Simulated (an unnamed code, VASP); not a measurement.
# One calculation of Te2Mo, two programs

```
Te Mo
1.0
     3.55615    0.00000    0.00000
    -1.77808    3.07972    0.00000
     0.00000    0.00000   32.15288
Te Mo
6 3
Direct
  0.00031 0.00062 0.94376
  0.33333 0.66666 0.70550
  0.35140 0.70281 0.18205
  0.33333 0.66667 0.81795
  0.31536 0.63072 0.29450
  0.99963 0.99926 0.05624
  0.00000 0.00000 0.76171
  0.99998 0.99995 0.23829
  0.33331 0.66662 0.00000
```

Change from the starting cell: mode 10 frozen in at +0.000 Å and mode 15 at +0.111 Å (largest displacements).

Alike in both runs: task single point; functional PBE; k mesh 9 × 9 × 1; occupations gaussian, width 0.05 eV; no spin polarisation.

|  | VASP | unnamed code |
| --- | --- | --- |
| version | VASP 6.6.1 | unnamed code |
| potentials or method | VASP PAW PBE potentials, release 64 (Te, Mo_sv) | scalar-relativistic, plane waves, PAW |
| plane-wave cutoff (eV) | 520 | 420 |
| valence electrons in the cell | 78 | 138 |

|  | VASP | unnamed code | unnamed code less VASP |
| --- | --- | --- | --- |
| gap on the k mesh at the Fermi level (eV) | 1.04 | 1.04 | +0.001 |
| least direct gap on the mesh (eV) | 1.04 | 1.04 | +0.001 |
| rms of the force components (eV/Å) | 0.188 | 0.188 | -0.0003 |

Atom by atom the forces differ by 0.006 eV/Å (rms over components). The functional is the same, so the differences come from potentials, cutoffs and numerics. VASP's potentials hold 78 valence electrons a cell and the unnamed code's 138, so a difference there can come from the potentials and not from the codes.

Spin-orbit coupling is off throughout.

How long it took:

|  | VASP | unnamed code |
| --- | --- | --- |
| wall time | not given | 39 s |
| run on | 1 core | 4 threads |
| processor | Intel Xeon Platinum 8488C (Sapphire Rapids) | Arm Neoverse N1 |
| launch command | `mpirun -np 1 vasp_std > vasp.out` | `dft run input.yaml --threads 4 --pin off --max-ram 8192MiB --backend cpu --events-out ev --progress --plain --runs-dir out` |

Each run was timed once on a shared host, so it is rough. A time includes anything else that the run computed. The unnamed code was a development build.
